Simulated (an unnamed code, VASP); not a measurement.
**One calculation of NaH, two programs**

```
Na H
1.0
     0.05994    2.39751    2.39751
     2.39751    0.05994    2.39751
     2.45745    2.45745    0.00000
Na H
1 1
Direct
  0.00000 0.00000 0.00000
  0.50000 0.50000 0.50000
```

Change from the starting cell: shear_xy strain +5.0%.

Alike in both runs: task single point; functional PBE; k mesh 10 × 10 × 10; occupations fermi-dirac, width 0.02 eV; no spin polarisation.

|  | VASP | unnamed code |
| --- | --- | --- |
| version | VASP 6.6.1 | unnamed code |
| potentials or method | VASP PAW PBE potentials, release 64 (Na_pv, H) | plane waves, PAW |
| plane-wave cutoff (eV) | 520 | 420 |
| valence electrons in the cell | 8 | 10 |

VASP gave:

* gap on the k mesh at the Fermi level (eV): 3.66
* pressure (GPa): 0.5
* traceless stress, the component that is largest in VASP (GPa): -1.15

Q: What did the unnamed code give for the same quantities?

A: gap on the k mesh at the Fermi level (eV): 3.66; pressure (GPa): 0.6; traceless stress, the component that is largest in VASP (GPa): -1.15.

The functional is the same, so the differences come from potentials, cutoffs and numerics. VASP's potentials hold 8 valence electrons a cell and the unnamed code's 10, so a difference there can come from the potentials and not from the codes.

Time and hardware:

- unnamed code: 0.97 s of wall time on 4 threads of an Arm Neoverse V1, started by `dft run input.yaml --threads 4 --pin off --max-ram 4608MiB --backend cpu --events-out ev --progress --plain --runs-dir out`.

Each run was timed once on a shared host, so it is rough. A run may also have computed things that aren't shown. The unnamed code was a development build.
